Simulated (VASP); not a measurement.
# BF (P-1) in VASP: single point with PBE

Aim: the single point of BF with PBE.

Everything below comes from runs of VASP 6.6.1. Logs are shortened: lines on timing, memory, paths and dates and some standing lists are left out, and cuts for length are marked.

### 1 The cell of the first run

The typed cell holds 8 atoms: a = 3.071 Å, b = 4.895 Å, c = 6.400 Å, α = 84.73°, β = 78.38°, γ = 71.25°.

### 2 Single point, PBE (11.15 Å³/atom)

File INCAR:

```
SYSTEM = BF
PREC = Accurate
ENCUT = 520
EDIFF = 1E-7
ISMEAR = 0
SIGMA = 0.1
LREAL = .FALSE.
LASPH = .TRUE.
NELM = 100
ALGO = Normal
ISIF = 2
LWAVE = .FALSE.
LCHARG = .TRUE.
GGA = PE
LELF = .TRUE.
LVHAR = .TRUE.
NBANDS = 30
```

File KPOINTS:

```
Automatic mesh
0
G
  10 8 6
  0 0 0
```

File POSCAR:

```
BF
1.0
    3.0690408027      0.0942328992      0.0225523833
    1.4292406672      4.6798416089      0.1263568348
    1.2412097705      0.0660661977      6.2785330065
B F
4 4
Direct
    0.7359771092      0.9702768598      0.0699331646
    0.0386253359      0.3498617679      0.0857767884
    0.9613746641      0.6501382321      0.9142232116
    0.2640228908      0.0297231402      0.9300668354
    0.6742537054      0.9185583113      0.2816624322
    0.9402350880      0.3654196470      0.2941927880
    0.0597649120      0.6345803530      0.7058072120
    0.3257462946      0.0814416887      0.7183375678
```

Potentials or basis: VASP PAW PBE potentials, release 64 (B, F).

Run with:

```console
> cat potpaw_PBE.64/B/POTCAR potpaw_PBE.64/F/POTCAR > POTCAR
> mpirun -np 1 vasp_std > vasp.out
```

OUTCAR:

```text
SYSTEM = BF
   PREC = Accurate
   ENCUT = 520
   EDIFF = 1E-7
   ISMEAR = 0
   LREAL = .FALSE.
   LASPH = .TRUE.
   NELM = 100
   ISIF = 2
   GGA = PE

 ion  position               nearest neighbor table
   1  0.736  0.970  0.070-   5 1.34   4 1.78   4 1.79   3 1.80
   2  0.039  0.350  0.086-   6 1.31   3 1.73   4 1.80
   3  0.961  0.650  0.914-   7 1.31   2 1.73   1 1.80
   4  0.264  0.030  0.930-   8 1.34   1 1.78   1 1.79   2 1.80
   5  0.674  0.919  0.282-   1 1.34
   6  0.940  0.365  0.294-   2 1.31
   7  0.060  0.635  0.706-   3 1.31
   8  0.326  0.081  0.718-   4 1.34

  Warning from LATTYP: Got some problem with cell dimensions!
  Tried to take original basis but could not verify dimensions!
  LATTYP: Found a triclinic cell.
 ALAT       =     3.0705699630
 B/A-ratio  =     1.5863800575
 C/A-ratio  =     2.0844293564
 COS(alpha) =     0.0346616828
 COS(beta)  =     0.2013523860
 COS(gamma) =     0.3074245786

  Lattice vectors:

 A1 = (  -3.0690408027,  -0.0942328992,  -0.0225523833)
 A2 = (  -1.6398001355,   4.5856087097,   0.1038044515)
 A3 = (  -1.2412097705,  -0.0660661977,  -6.2785330065)

Analysis of symmetry for initial positions (statically):
=====================================================================
 Subroutine PRICEL returns:
 Original cell was already a primitive cell.

 Routine SETGRP: Setting up the symmetry group for a
 triclinic supercell.

 Subroutine GETGRP returns: Found  2 space group operations
 (whereof  2 operations were pure point group operations)
 out of a pool of  2 trial point group operations.

The static configuration has the point symmetry S_2 .

Analysis of symmetry for dynamics (positions and initial velocities):
=====================================================================
 Subroutine PRICEL returns:
 Original cell was already a primitive cell.

 Routine SETGRP: Setting up the symmetry group for a
 triclinic supercell.

 Subroutine GETGRP returns: Found  2 space group operations
 (whereof  2 operations were pure point group operations)
 out of a pool of  2 trial point group operations.

The dynamic configuration has the point symmetry S_2 .

 Subroutine INISYM returns: Found  2 space group operations
 (whereof  2 operations are pure point group operations),
 and found     1 'primitive' translations

----------------------------------------------------------------------------------------

                                     Primitive cell

  volume of cell :      89.1909

  direct lattice vectors                    reciprocal lattice vectors
     3.069040803  0.094232899  0.022552383     0.329340680 -0.098852004 -0.064067529
     1.429240667  4.679841609  0.126356835    -0.006616756  0.215729200 -0.000961949
     1.241209771  0.066066198  6.278533007    -0.001049822 -0.003986522  0.159522363

  length of vectors
     3.070569963  4.894855710  6.400386172     0.349773714  0.215832793  0.159575621

  position of ions in fractional coordinates (direct lattice)
     0.735977109  0.970276860  0.069933165
     0.038625336  0.349861768  0.085776788
     0.961374664  0.650138232  0.914223212
     0.264022891  0.029723140  0.930066835
     0.674253705  0.918558311  0.281662432
     0.940235088  0.365419647  0.294192788
     0.059764912  0.634580353  0.705807212
     0.325746295  0.081441689  0.718337568

  ion indices of the primitive-cell ions
   primitive index   ion index
                 1           1
                 2           2
                 3           3
                 4           4
                 5           5
                 6           6
                 7           7
                 8           8

----------------------------------------------------------------------------------------

 KPOINTS: Automatic mesh

Automatic generation of k-mesh.
 Grid dimensions read from file:
 generate k-points for:   10    8    6

 Generating k-lattice:

  Cartesian coordinates                     Fractional coordinates (reciprocal lattice)
     0.032934068 -0.009885200 -0.006406753     0.100000000 -0.000000000 -0.000000000
    -0.000827094  0.026966150 -0.000120244    -0.000000000  0.125000000 -0.000000000
    -0.000174970 -0.000664420  0.026587061     0.000000000 -0.000000000  0.166666667

  Length of vectors
     0.034977371  0.026979099  0.026595937

  Shift w.r.t. Gamma in fractional coordinates (k-lattice)
     0.000000000  0.000000000  0.000000000

 Subroutine IBZKPT returns following result:
 ===========================================

 Found    244 irreducible k-points:

 Following reciprocal coordinates:
            Coordinates               Weight
  0.000000  0.000000  0.000000      1.000000
  0.100000 -0.000000 -0.000000      2.000000
  0.200000 -0.000000 -0.000000      2.000000
  0.300000 -0.000000 -0.000000      2.000000
  0.400000 -0.000000 -0.000000      2.000000
  0.500000 -0.000000 -0.000000      1.000000
[... 16 lines left out ...]
 -0.400000  0.250000  0.000000      2.000000
 -0.300000  0.250000  0.000000      2.000000
 [... further k-points ...]
   k-points           NKPTS =    244   k-points in BZ     NKDIM =    244   number of bands    NBANDS=     30
   number of dos      NEDOS =    301   number of ions     NIONS =      8
   total plane-waves  NPLWV =  41472
   dimension x,y,z NGX =    24 NGY =   36 NGZ =   48
   dimension x,y,z NGXF=    48 NGYF=   72 NGZF=   96
   ions per type =               4   4
   NGX,Y,Z   is equivalent  to a cutoff of  12.99, 12.23, 12.47 a.u.
   NGXF,Y,Z  is equivalent  to a cutoff of  25.99, 24.45, 24.94 a.u.
 SYSTEM =  BF
   PREC   = accura    normal or accurate (medium, high low for compatibility)
   ISTART =      0    job   : 0-new  1-cont  2-samecut
   ICHARG =      2    charge: 1-file 2-atom 10-const
   ISPIN  =      1    spin polarized calculation?
   LNONCOLLINEAR =      F non collinear calculations
   LSORBIT =      F    spin-orbit coupling
   LASPH  =      T    aspherical Exc in radial PAW
   ENCUT  =  520.0 eV  38.22 Ry    6.18 a.u.   5.71  9.10 11.90*2*pi/ulx,y,z
   NELM   =    100;   NELMIN=  2; NELMDL= -5     # of ELM steps
   EDIFF  = 0.1E-06   stopping-criterion for ELM
   LREAL  =      F    real-space projection
   EDIFFG = 0.1E-05   stopping-criterion for IOM
   NSW    =      0    number of steps for IOM
   IBRION =     -1    ionic relax: 0-MD 1-quasi-New 2-CG
   NFREE  =      0    steps in history (QN), initial steepest desc. (CG)
   ISIF   =      2    stress and relaxation
   ISYM   =      2    0-nonsym 1-usesym 2-fastsym
   POTIM  = 0.5000    time-step for ionic-motion
   TEBEG  =    0.0;   TEEND  =   0.0 temperature during run
   PSTRESS=    0.0 pullay stress
   NELECT =      40.0000    total number of electrons
   NUPDOWN=      -1.0000    fix difference up-down
   EMIN   =  10.00;   EMAX   =-10.00  energy-range for DOS
   EFERMI =   0.00;   METHOD = LEGACY
   ISMEAR =     0;   SIGMA  =   0.10  broadening in eV -4-tet -1-fermi 0-gaus
   EFERMI_NEDOS =   21; number of points for ismear=-14 and -15
   IALGO  =     38    algorithm
   IMIX   =      4    mixing-type and parameters
     AMIX     =   0.40;   BMIX     =  1.00
     AMIX_MAG =   1.60;   BMIX_MAG =  1.00
  volume/ion in A,a.u.               =      11.15        75.24
  Fermi-wavevector in a.u.,A,eV,Ry     =   1.253106  2.368028 21.364900  1.570276
  Thomas-Fermi vector in A             =   2.386975
   LORBIT       =      0    0 simple, 1 ext, 2 COOP (PROOUT), +10 PAW based schemes
   GGA     = PE    functional components
   LHFCALC =     F    Hartree Fock is set to
   AEXX    =    0.0000 exact exchange contribution
   IVDW    =     0    specifies the selected vdW correction
   LEPSILON=     F    determine dielectric tensor
   LRPA    =     F    only Hartree local field effects (RPA)
 non-spin polarized calculation
 Gauss-broadening in eV      SIGMA  =   0.10
  energy-cutoff  :      520.00
  volume of cell :       89.19
 maximum number of plane-waves:      2424
   NGX = 11   NGY = 19   NGZ = 23

 number of electron      40.0000010 magnetization

 Free energy of the ion-electron system (eV)
  ---------------------------------------------------
  ext. energy  EPLUGINS =         0.00000000
  ---------------------------------------------------
  free energy    TOTEN  =       -45.39485980 eV

  energy without entropy =      -45.39114525  energy(sigma->0) =      -45.39300252

 E-fermi :   0.3573     XC(G=0):  -9.0869

 val. band max:        0.3550323664   @ k =   0.0000  -0.3750   0.1667
 cond. band min:       0.3632042340   @ k =   0.0000   0.3750   0.0000
 fundamental gap:      0.0081718676
 Fermi energy:         0.3572829221

 k-point     1 :       0.0000    0.0000    0.0000
  band No.  band energies     occupation
      1     -24.9952      2.00000
      2     -24.9379      2.00000
      3     -24.0434      2.00000
      4     -24.0049      2.00000
      5     -10.7663      2.00000
      6      -7.8316      2.00000
[... 22 lines left out ...]
     29      12.4509      0.00000
     30      12.6152      0.00000

 k-point     2 :       0.1000   -0.0000   -0.0000
  band No.  band energies     occupation
      1     -24.9767      2.00000
      2     -24.9230      2.00000
      3     -24.0435      2.00000
      4     -24.0048      2.00000
      5     -10.6692      2.00000
      6      -7.8438      2.00000
[... 22 lines left out ...]
     29      12.1475      0.00000
     30      12.8482      0.00000

 k-point     3 :       0.2000   -0.0000   -0.0000
  band No.  band energies     occupation
      1     -24.9275      2.00000
      2     -24.8837      2.00000
      3     -24.0445      2.00000
      4     -24.0054      2.00000
      5     -10.3840      2.00000
      6      -7.8530      2.00000
[... 22 lines left out ...]
     29      11.4783      0.00000
     30      13.1133      0.00000

 k-point     4 :       0.3000   -0.0000   -0.0000
  band No.  band energies     occupation
      1     -24.8641      2.00000
      2     -24.8334      2.00000
      3     -24.0470      2.00000
      4     -24.0073      2.00000
      5      -9.9292      2.00000
      6      -7.8668      2.00000
[... 22 lines left out ...]
     29      11.4942      0.00000
     30      12.5428      0.00000

 k-point     5 :       0.4000   -0.0000   -0.0000
  band No.  band energies     occupation
      1     -24.8105      2.00000
      2     -24.7912      2.00000
      3     -24.0505      2.00000
      4     -24.0102      2.00000
      5      -9.3424      2.00000
      6      -8.0710      2.00000
[... 22 lines left out ...]
     29      11.8535      0.00000
     30      12.1674      0.00000
[... 526 lines left out ...]
     29      11.6160      0.00000
     30      12.2522      0.00000

 k-point    22 :       0.5000    0.2500   -0.0000
  band No.  band energies     occupation
      1     -24.7894      2.00000
      2     -24.7754      2.00000
      3     -24.0505      2.00000
      4     -24.0133      2.00000
      5      -8.8814      2.00000
      6      -8.3985      2.00000
[... 22 lines left out ...]
     29      12.1794      0.00000
     30      12.5103      0.00000

 k-point    23 :      -0.4000    0.2500    0.0000
  band No.  band energies     occupation
      1     -24.7901      2.00000
      2     -24.7761      2.00000
      3     -24.0725      2.00000
      4     -24.0299      2.00000
      5      -9.0326      2.00000
      6      -8.4707      2.00000
[... 22 lines left out ...]
     29      11.9211      0.00000
     30      12.3335      0.00000

 k-point    24 :      -0.3000    0.2500    0.0000
  band No.  band energies     occupation
      1     -24.8217      2.00000
      2     -24.8034      2.00000
      3     -24.0935      2.00000
      4     -24.0467      2.00000
      5      -9.6091      2.00000
      6      -8.4609      2.00000
[... 22 lines left out ...]
     29      11.5402      0.00000
     30      11.9463      0.00000

 [... further k-points ...]

------------------------ aborting loop because EDIFF is reached ----------------------------------------

  FORCE on cell =-STRESS in cart. coord.  units (eV):
  Direction    XX          YY          ZZ          XY          YZ          ZX
  --------------------------------------------------------------------------------------
  -------------------------------------------------------------------------------------
  Total        0.4187208      0.4185425      1.7630933     -0.0005221     -0.0313637      0.0010833
  in kB        7.5216749      7.5184720     31.6712583     -0.0093791     -0.5634003      0.0194591
  external PRESSURE =      15.5704684 kB  Pullay stress =       0.0000000 kB

 VOLUME and BASIS-vectors are now :
 -----------------------------------------------------------------------------
  energy-cutoff  :      520.00
  volume of cell :       89.19
      direct lattice vectors                 reciprocal lattice vectors
     3.069040803  0.094232899  0.022552383     0.329340680 -0.098852004 -0.064067529
     1.429240667  4.679841609  0.126356835    -0.006616756  0.215729200 -0.000961949
     1.241209771  0.066066198  6.278533007    -0.001049822 -0.003986522  0.159522363

 POSITION                                       TOTAL-FORCE (eV/Angst)
 -----------------------------------------------------------------------------------
      3.73230      4.61472      0.57828         0.000503      0.041154     -0.259308
      0.72505      1.64660      0.58363         0.006598     -0.019138     -0.282442
      5.01444      3.19354      5.84381        -0.006598      0.019138      0.282442
      2.00719      0.22543      5.84917        -0.000503     -0.041154      0.259308
      3.73176      4.38085      1.89970         0.000081     -0.048916      0.256489
      3.77305      1.81814      1.91448        -0.005936      0.017290      0.279367
      1.96644      3.02200      4.51297         0.005936     -0.017290     -0.279367
      2.00774      0.45929      4.52774        -0.000081      0.048916     -0.256489
 -----------------------------------------------------------------------------------
    total drift:                                0.000000      0.000000     -0.000000

  FREE ENERGIE OF THE ION-ELECTRON SYSTEM (eV)
  ---------------------------------------------------
  free  energy   TOTEN  =       -45.3948598023 eV

  energy  without entropy=      -45.3911452452  energy(sigma->0) =      -45.39300252
```

Wall time 4.9 min (1 thread of Intel Xeon Platinum 8488C (Sapphire Rapids), shared host); peak memory 0.53 GiB.

What came out:

| Property | Result |
| --- | --- |
| Free energy | -45.3949 eV |
| Pressure | 1.6 GPa |
| Largest force | 0.283 eV/Å |
| Band gap on the k mesh | zero (bands 20 and 21 overlap by 0.67 eV) |

Forces on the atoms (eV/Å):
```
B    0.001  0.041 -0.259
B    0.007 -0.019 -0.282
B   -0.007  0.019  0.282
B   -0.001 -0.041  0.259
F    0.000 -0.049  0.256
F   -0.006  0.017  0.279
F    0.006 -0.017 -0.279
F    0.000  0.049 -0.256
```

Stress tensor (GPa, compression positive):
```
 0.75  0.00  0.00
 0.00  0.75 -0.06
 0.00 -0.06  3.17
```

Levels at points of the mesh, in eV from the Fermi level:
```
           k point  band 16  band 17  band 18  band 19  band 20  band 21  band 22  band 23  band 24  band 25
(0.00, 0.00, 0.00)    -4.12    -4.08    -3.14    -2.98     0.21     3.61     4.62     5.65     5.90     6.84
(0.50, 0.00, 0.00)    -4.22    -3.84    -3.84    -2.94    -1.51     0.77     2.52     6.15     7.76     9.86
(0.00, 0.50, 0.00)    -4.44    -4.10    -3.77    -0.41    -0.02     3.32     5.26     5.27     6.42     6.82
(0.50, 0.50, 0.00)    -4.27    -3.92    -3.79    -2.79    -1.57     0.75     2.42     6.25     7.86     9.81
(0.00, 0.00, 0.50)    -4.13    -4.13    -3.17    -3.03     0.19     3.60     4.03     5.76     5.76     7.17
(0.50, 0.00, 0.50)    -4.29    -3.93    -3.83    -2.84    -1.56     0.78     2.53     6.18     7.83     9.78
(0.00, 0.50, 0.50)    -4.45    -4.08    -3.85    -0.39    -0.06     3.33     5.15     5.26     6.15     6.68
(0.50, 0.50, 0.50)    -4.24    -3.88    -3.86    -2.90    -1.51     0.74     2.41     6.22     7.70     9.93
```
